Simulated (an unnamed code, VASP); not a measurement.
## One calculation of Na2S, two programs

```
S Na
1.0
     0.00000    3.22926    3.22926
     3.22926    0.00000    3.22926
     3.22926    3.22926    0.00000
S Na
1 2
Direct
  0.00000 0.00000 0.00000
  0.75000 0.75000 0.75000
  0.25000 0.25000 0.25000
```

Change from the starting cell: volume scaled by 0.96.

Alike in both runs: task single point; functional PBEsol; k mesh 7 × 7 × 7; occupations fermi-dirac, width 0.05 eV; no spin polarisation.

|  | VASP | unnamed code |
| --- | --- | --- |
| version | VASP 6.6.1 | unnamed code |
| potentials or method | VASP PAW PBE potentials, release 64 (S, Na_pv), cutoff 500 eV | all-electron LAPW, scalar-relativistic |

The unnamed code gave:

- gap on the k mesh at the Fermi level (eV): 2.49
- least direct gap on the mesh (eV): 2.49
- pressure (GPa): 0.6

Which values does VASP return?

gap on the k mesh at the Fermi level (eV): 2.49; least direct gap on the mesh (eV): 2.49; pressure (GPa): 0.7.

VASP's potentials were made for PBE, not for PBEsol. The unnamed code ran all-electron here, and VASP with PAW potentials.

How long it took:

|  | VASP | unnamed code |
| --- | --- | --- |
| wall time | not given | 1.5 s |
| run on | 1 core | 2 threads |
| processor | Intel Xeon 6975P-C (Granite Rapids) | Intel Xeon Platinum 8488C (Sapphire Rapids) |
| launch command | `mpirun -np 1 vasp_std > vasp.out` | `dft run input.yaml --threads 2 --pin off --max-ram 8192MiB --backend cpu --events-out ev --progress --plain --runs-dir out` |

Each time is that of a single run on a host shared with other jobs, which can slow it. A time includes anything else that the run computed. The unnamed code was a development build.
